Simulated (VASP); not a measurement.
## AuI3: single point with PBE

The system is AuI3.

```
Au I
1.0
     5.65476    0.00000    0.00000
     0.00000    5.65476    0.00000
     0.00000    0.00000    5.65476
Au I
1 3
Cartesian
  0.0000 0.0000 0.0000
  2.8274 0.0000 0.0000
  0.0000 0.0000 2.8274
  0.0000 2.8274 0.0000
```

```
Program             : VASP 6.6.1
Task                : single point
Functional          : PBE
Potentials or basis : VASP PAW PBE potentials, release 64 (Au, I)
Cutoff              : 520 eV
k mesh              : 6 × 6 × 6
Occupations         : gaussian, width 0.05 eV
Spin                : no spin polarisation
```

```yaml
Pressure: 0.5 GPa
Band_gap_on_the_k_mesh: zero (bands 16 and 17 overlap by 2.28 eV)
```

Levels at points of the mesh, in eV from the Fermi level:
| k point | band 12 | band 13 | band 14 | band 15 | band 16 | band 17 | band 18 | band 19 | band 20 | band 21 |
| --- | --- | --- | --- | --- | --- | --- | --- | --- | --- | --- |
| (0.00, 0.00, 0.00) | -0.72 | -0.72 | -0.72 | -0.40 | -0.40 | -0.40 | -0.27 | 4.98 | 6.85 | 6.85 |
| (0.50, 0.00, 0.00) | -1.55 | -0.91 | -0.64 | -0.64 | -0.52 | -0.52 | 3.82 | 6.19 | 6.31 | 7.74 |
| (0.50, 0.50, 0.00) | -1.23 | -1.23 | -0.62 | -0.62 | 0.20 | 1.74 | 5.29 | 5.91 | 5.91 | 6.99 |
| (0.50, 0.50, 0.50) | -1.34 | 0.21 | 0.21 | 0.21 | 1.76 | 1.76 | 5.13 | 5.13 | 5.13 | 5.27 |

Run time: 40 s on 1 thread of Intel(R) Xeon(R) 6975P-C (Granite Rapids), on a shared host, peak memory 0.29 GiB.

Caveat: spin-orbit coupling is left out, which moves the levels of the heavy elements.
